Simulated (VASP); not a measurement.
# LiTaO3 (R3c) in VASP: a series of runs

LiTaO3 is run at these levels: PBEsol; tasks: single point.

Everything below comes from runs of VASP 6.6.1. Logs are shortened: lines on timing, memory, paths and dates and some standing lists are left out, and cuts for length are marked.

### 1 The cell of the first run

It takes space group R3c (No. 161, trigonal). Conventional cell: a = 5.140 Å, b = 5.140 Å, c = 13.771 Å, α = 90.00°, β = 90.00°, γ = 120.00°. Li (site symmetry 3) has 6 O at 2.04 to 2.28 Å within 2.7 Å. Within 2.5 Å of Ta (site symmetry 3) lie 6 O at 1.92 to 2.06 Å. O (site symmetry 1) has 2 Ta at 1.92 to 2.06 Å and 2 Li at 2.04 to 2.28 Å within 2.5 Å.

### 2 Single point, PBEsol

Contents of INCAR:

```
SYSTEM = LiTaO3
  PREC = Accurate
  ENCUT = 750
  EDIFF = 1E-6
  ISMEAR = 0
  SIGMA = 0.02
  LREAL = .FALSE.
  LASPH = .TRUE.
  NELM = 120
  ALGO = Normal
  ISIF = 2
  LWAVE = .FALSE.
  LCHARG = .FALSE.
  GGA = PS
  NBANDS = 43
  GGA_COMPAT = .FALSE.
```

Contents of KPOINTS:

```
regular mesh
0
G
  6 6 6
  0 0 0
```

Contents of POSCAR:

```
LiTaO3
1.0
    2.5698456638      1.4837010858      4.5904162827
   -2.5698456638      1.4837010858      4.5904162827
    0.0000000000     -2.9674021716      4.5904162827
Li Ta O
2 2 6
Direct
    0.7121668281      0.7121668281      0.7121668281
    0.2121668281      0.2121668281      0.2121668281
   -0.0046900672     -0.0046900672     -0.0046900672
    0.4953099328      0.4953099328      0.4953099328
    0.6299659953      0.8774197040      0.2695375398
    0.8774197040      0.2695375398      0.6299659953
    0.2695375398      0.6299659953      0.8774197040
    0.1299659953      0.7695375398      0.3774197040
    0.3774197040      0.1299659953      0.7695375398
    0.7695375398      0.3774197040      0.1299659953
```

Potentials or basis: VASP PAW PBE potentials, release 64 (Li_sv, Ta_pv, O).

On the command line:

```console
$ cat potpaw_PBE.64/Li_sv/POTCAR potpaw_PBE.64/Ta_pv/POTCAR potpaw_PBE.64/O/POTCAR > POTCAR
$ mpirun -np 1 vasp_std > vasp.out
```

OUTCAR:

```text
SYSTEM = LiTaO3
   PREC = Accurate
   ENCUT = 750
   EDIFF = 1E-6
   ISMEAR = 0
   LREAL = .FALSE.
   LASPH = .TRUE.
   NELM = 120
   ISIF = 2
   GGA = PS

 ion  position               nearest neighbor table
   1  0.712  0.712  0.712-   9 2.04  10 2.04   8 2.04   6 2.28   7 2.28   5 2.28   4 2.99   3 3.05
                             3 3.05   3 3.05
   2  0.212  0.212  0.212-   5 2.04   6 2.04   7 2.04  10 2.28   8 2.28   9 2.28   3 2.99   4 3.05
                             4 3.05   4 3.05
   3  0.995  0.995  0.995-   7 1.92   6 1.92   5 1.92  10 2.06   8 2.06   9 2.06   2 2.99   1 3.05
                             1 3.05   1 3.05
   4  0.495  0.495  0.495-   8 1.92  10 1.92   9 1.92   6 2.06   7 2.06   5 2.06   1 2.99   2 3.05
                             2 3.05   2 3.05
   5  0.630  0.877  0.270-   3 1.92   2 2.04   4 2.06   1 2.28
   6  0.877  0.270  0.630-   3 1.92   2 2.04   4 2.06   1 2.28
   7  0.270  0.630  0.877-   3 1.92   2 2.04   4 2.06   1 2.28
   8  0.130  0.770  0.377-   4 1.92   1 2.04   3 2.06   2 2.28
   9  0.377  0.130  0.770-   4 1.92   1 2.04   3 2.06   2 2.28
  10  0.770  0.377  0.130-   4 1.92   1 2.04   3 2.06   2 2.28

  LATTYP: Found a trigonal (rhomboedric) cell.
 ALAT       =     5.4660220724
 COS(alpha) =     0.5579195423

  Lattice vectors:

 A1 = (   2.5698456638,   1.4837010858,   4.5904162827)
 A2 = (  -2.5698456638,   1.4837010858,   4.5904162827)
 A3 = (   0.0000000000,  -2.9674021716,   4.5904162827)

Analysis of symmetry for initial positions (statically):
=====================================================================
 Subroutine PRICEL returns:
 Original cell was already a primitive cell.

 Routine SETGRP: Setting up the symmetry group for a
 trigonal (rhombohedral) supercell.

 Subroutine GETGRP returns: Found  6 space group operations
 (whereof  3 operations were pure point group operations)
 out of a pool of 12 trial point group operations.

The static configuration has the point symmetry C_3 .
 The point group associated with its full space group is C_3v.

Analysis of symmetry for dynamics (positions and initial velocities):
=====================================================================
 Subroutine PRICEL returns:
 Original cell was already a primitive cell.

[... 128 lines left out ...]
   IBRION =     -1    ionic relax: 0-MD 1-quasi-New 2-CG
   NFREE  =      0    steps in history (QN), initial steepest desc. (CG)
   ISIF   =      2    stress and relaxation
   ISYM   =      2    0-nonsym 1-usesym 2-fastsym
   POTIM  = 0.5000    time-step for ionic-motion
   TEBEG  =    0.0;   TEEND  =   0.0 temperature during run
   PSTRESS=    0.0 pullay stress
   NELECT =      64.0000    total number of electrons
   NUPDOWN=      -1.0000    fix difference up-down
   EMIN   =  10.00;   EMAX   =-10.00  energy-range for DOS
   EFERMI =   0.00;   METHOD = LEGACY
   ISMEAR =     0;   SIGMA  =   0.02  broadening in eV -4-tet -1-fermi 0-gaus
   EFERMI_NEDOS =   21; number of points for ismear=-14 and -15
   IALGO  =     38    algorithm
   IMIX   =      4    mixing-type and parameters
     AMIX     =   0.40;   BMIX     =  1.00
     AMIX_MAG =   1.60;   BMIX_MAG =  1.00
  volume/ion in A,a.u.               =      10.50        70.87
  Fermi-wavevector in a.u.,A,eV,Ry     =   1.387978  2.622898 26.211389  1.926483
  Thomas-Fermi vector in A             =   2.512148
   LORBIT       =      0    0 simple, 1 ext, 2 COOP (PROOUT), +10 PAW based schemes
   GGA     = PS    functional components
   LHFCALC =     F    Hartree Fock is set to
   AEXX    =    0.0000 exact exchange contribution
   IVDW    =     0    specifies the selected vdW correction
   LEPSILON=     F    determine dielectric tensor
   LRPA    =     F    only Hartree local field effects (RPA)
 non-spin polarized calculation
 Gauss-broadening in eV      SIGMA  =   0.02
  energy-cutoff  :      750.00
  volume of cell :      105.02
 maximum number of plane-waves:      4925
 NGX is ok and might be reduce to    50
   NGX = 25   NGY = 25   NGZ = 25

 number of electron      64.0000004 magnetization

 Free energy of the ion-electron system (eV)
  ---------------------------------------------------
  ext. energy  EPLUGINS =         0.00000000
  ---------------------------------------------------
  free energy    TOTEN  =       -87.81917557 eV

  energy without entropy =      -87.81917557  energy(sigma->0) =      -87.81917557

 E-fermi :   1.8260     XC(G=0): -11.1400

 val. band max:        1.6720160436   @ k =   0.1667   0.1667   0.1667
 cond. band min:       5.4330477188   @ k =   0.0000   0.0000   0.0000
 fundamental gap:      3.7610316752
 Fermi energy:         1.8259668744

 k-point     1 :       0.0000    0.0000    0.0000
  band No.  band energies     occupation
      1     -40.2137      2.00000
      2     -40.2105      2.00000
      3     -31.9358      2.00000
      4     -31.9358      2.00000
      5     -31.9061      2.00000
      6     -31.8187      2.00000
[... 1093 lines left out ...]
     42      11.7936      0.00000
     43      12.3816      0.00000

 [... further k-points ...]

------------------------ aborting loop because EDIFF is reached ----------------------------------------

  FORCE on cell =-STRESS in cart. coord.  units (eV):
  Direction    XX          YY          ZZ          XY          YZ          ZX
  --------------------------------------------------------------------------------------
  -------------------------------------------------------------------------------------
  Total        0.4598859      0.4598859      0.3855884      0.0000000      0.0000000      0.0000000
  in kB        7.0162312      7.0162312      5.8827137      0.0000000      0.0000000      0.0000000
  external PRESSURE =       6.6383921 kB  Pullay stress =       0.0000000 kB

 VOLUME and BASIS-vectors are now :
 -----------------------------------------------------------------------------
  energy-cutoff  :      750.00
  volume of cell :      105.02
      direct lattice vectors                 reciprocal lattice vectors
     2.569845664  1.483701086  4.590416283     0.194564213  0.112331701  0.072615056
    -2.569845664  1.483701086  4.590416283    -0.194564213  0.112331701  0.072615056
     0.000000000 -2.967402172  4.590416283     0.000000000 -0.224663402  0.072615056

 POSITION                                       TOTAL-FORCE (eV/Angst)
 -----------------------------------------------------------------------------------
      0.00000      0.00000      9.80743        -0.000000      0.000000      0.000482
      0.00000      0.00000      2.92180        -0.000000     -0.000000      0.000482
      0.00000      0.00000     13.70666        -0.000000      0.000000      0.100935
      0.00000      0.00000      6.82104        -0.000000      0.000000      0.100935
     -0.63592      1.43668      8.15682        -0.042834     -0.054297     -0.033806
      1.56216     -0.16762      8.15682        -0.025606      0.064243     -0.033806
     -0.92625     -1.26906      8.15682         0.068439     -0.009947     -0.033806
     -1.64360      0.21464      5.86161        -0.068439     -0.009947     -0.033806
      0.63592     -1.53072      5.86161         0.042834     -0.054297     -0.033806
      1.00768      1.31608      5.86161         0.025606      0.064243     -0.033806
 -----------------------------------------------------------------------------------
    total drift:                               -0.000000     -0.000000      0.000483

  FREE ENERGIE OF THE ION-ELECTRON SYSTEM (eV)
  ---------------------------------------------------
  free  energy   TOTEN  =       -87.8191755684 eV

  energy  without entropy=      -87.8191755684  energy(sigma->0) =      -87.81917557
```

OSZICAR:

```text
N       E                     dE             d eps       ncg     rms          rms(c)
DAV:   1     0.687829869031E+03    0.68783E+03   -0.41786E+04  2752   0.205E+03
DAV:   2    -0.432378648069E+02   -0.73107E+03   -0.69648E+03  3352   0.512E+02
DAV:   3    -0.987984871553E+02   -0.55561E+02   -0.55120E+02  3446   0.135E+02
DAV:   4    -0.103018828095E+03   -0.42203E+01   -0.42088E+01  5168   0.227E+01
DAV:   5    -0.103150650114E+03   -0.13182E+00   -0.13178E+00  3432   0.402E+00    0.500E+01
DAV:   6    -0.881720202649E+02    0.14979E+02   -0.60742E+01  3242   0.448E+01    0.185E+01
DAV:   7    -0.879576997831E+02    0.21432E+00   -0.37603E+00  3320   0.100E+01    0.128E+01
DAV:   8    -0.878533771445E+02    0.10432E+00   -0.80317E-01  3389   0.592E+00    0.387E+00
DAV:   9    -0.878205828458E+02    0.32794E-01   -0.85978E-02  3247   0.189E+00    0.490E-01
DAV:  10    -0.878192195943E+02    0.13633E-02   -0.28996E-02  3976   0.895E-01    0.131E-01
DAV:  11    -0.878191169208E+02    0.10267E-03   -0.25624E-03  3336   0.266E-01    0.638E-02
DAV:  12    -0.878191800743E+02   -0.63153E-04   -0.23222E-04  3933   0.969E-02    0.354E-02
DAV:  13    -0.878191748572E+02    0.52171E-05   -0.41245E-05  3528   0.414E-02    0.648E-03
DAV:  14    -0.878191755684E+02   -0.71119E-06   -0.34517E-06  3349   0.119E-02
   1 F= -.87819176E+02 E0= -.87819176E+02  d E =-.386528E-29
```

Run time: 4.9 min. Hardware: 1 thread of Oxide Virtual Turin-like, shared host; peak memory 0.44 GiB.

Results:

```yaml
Free_energy: -87.8192 eV
Pressure: 0.7 GPa
Largest_force: 0.101 eV/Å
Band_gap_on_the_k_mesh: 3.76 eV (least direct gap 3.78 eV)
```

Forces on the atoms (eV/Å):
```
Li   0.000  0.000  0.000
Li   0.000  0.000  0.000
Ta   0.000  0.000  0.101
Ta   0.000  0.000  0.101
O   -0.043 -0.054 -0.034
O   -0.026  0.064 -0.034
O    0.068 -0.010 -0.034
O   -0.068 -0.010 -0.034
O    0.043 -0.054 -0.034
O    0.026  0.064 -0.034
```

Caveat: the PAW data sets were made with another functional, which shifts forces and pressure a little; spin-orbit coupling is left out, which moves the levels of the heavy elements.

### 3 Single point, PBEsol

Contents of INCAR:

```
  PREC = Accurate
  ENCUT = 750
  EDIFF = 1E-6
  ISMEAR = 0
  SIGMA = 0.05
  LREAL = F
  LASPH = T
  NELM = 120
  ALGO = Normal
  ISIF = 2
  LWAVE = F
  LCHARG = F
  GGA = PS
  NBANDS = 43
  GGA_COMPAT = F
```

Contents of KPOINTS:

```
Automatic mesh
0
Gamma
  6 6 6
```

Changes to POSCAR since step 2:

```diff
@@ -10,3 +10,3 @@
     0.2121668281      0.2121668281      0.2121668281
-   -0.0046900672     -0.0046900672     -0.0046900672
+    0.9953099328      0.9953099328      0.9953099328
     0.4953099328      0.4953099328      0.4953099328
```

Potentials or basis: VASP PAW PBE potentials, release 64 (Li_sv, Ta_pv, O).

On the command line:

```console
$ cat potpaw_PBE.64/Li_sv/POTCAR potpaw_PBE.64/Ta_pv/POTCAR potpaw_PBE.64/O/POTCAR > POTCAR
$ mpirun -np 1 vasp_std > vasp.out
```

Run time: 7.2 min. Hardware: 1 thread of Oxide Virtual Turin-like, shared host; peak memory 0.43 GiB.

The run converged. Its results:

```
Free energy            : -87.8192 eV
Pressure               : 0.7 GPa
Largest force          : 0.101 eV/Å
Band gap on the k mesh : 3.76 eV (least direct gap 3.78 eV)
```

Forces in eV/Å, atoms in the order of the input:
```
Li   0.000  0.000  0.000
Li   0.000  0.000  0.000
Ta   0.000  0.000  0.101
Ta   0.000  0.000  0.101
O   -0.043 -0.054 -0.034
O   -0.026  0.064 -0.034
O    0.068 -0.010 -0.034
O   -0.068 -0.010 -0.034
O    0.043 -0.054 -0.034
O    0.026  0.064 -0.034
```

Stress tensor (GPa, compression positive):
```
0.70 0.00 0.00
0.00 0.70 0.00
0.00 0.00 0.59
```

Levels at points of the mesh, in eV from the valence-band top:
```csv
k point,band 28,band 29,band 30,band 31,band 32,band 33,band 34,band 35,band 36,band 37
"(0.00, 0.00, 0.00)",-0.48,-0.48,-0.35,-0.02,-0.02,3.76,3.76,4.10,5.85,5.85
"(0.50, 0.00, 0.00)",-0.40,-0.34,-0.34,-0.25,-0.25,4.60,4.60,5.27,5.27,5.49
"(0.50, 0.50, 0.00)",-1.03,-0.89,-0.56,-0.43,-0.27,3.82,4.48,5.08,5.20,5.95
"(0.50, 0.50, 0.50)",-0.72,-0.30,-0.30,-0.30,-0.30,5.18,5.18,5.48,5.48,5.48
```

Caveat: the PAW data sets were made with another functional, which shifts forces and pressure a little; spin-orbit coupling is left out, which moves the levels of the heavy elements. PBEsol gaps usually lie below the measured ones, often by a third to a half.

(Part 1 of 2 ends here.)
